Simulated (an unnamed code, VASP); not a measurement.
**One calculation of C, two programs**

```xyz
4
Lattice="2.5025 0.0000 0.0000 -1.2513 2.1672 0.0000 0.0000 0.0000 6.8794" Properties=species:S:1:pos:R:3 pbc="T T T"
C     0.0000    0.0000    0.0000
C     0.0000    0.0000    3.4397
C     0.0000    1.4448    0.0344
C     1.2513    0.7224    3.4741
```

Alike in both runs: task single point; functional PBEsol; k mesh 11 × 11 × 4; occupations methfessel-paxton of order 1, width 0.1 eV; no spin polarisation.

|  | VASP | unnamed code |
| --- | --- | --- |
| version | VASP 6.6.1 | unnamed code |
| potentials or method | VASP PAW PBE potentials, release 64 (C), cutoff 600 eV | plane waves, PAW |
| valence electrons in the cell | 16 | 16 |

The unnamed code gave:

```
pressure (GPa)                                                : -13.2
traceless stress, the component that is largest in VASP (GPa) : 13.79
```

Problem. Which values does VASP return?

Solution. Pressure (GPa): -13.0; traceless stress, the component that is largest in VASP (GPa): 13.30.

VASP's potentials were made for PBE, not for PBEsol. The unnamed code's warnings: structure snapped to symmetry.
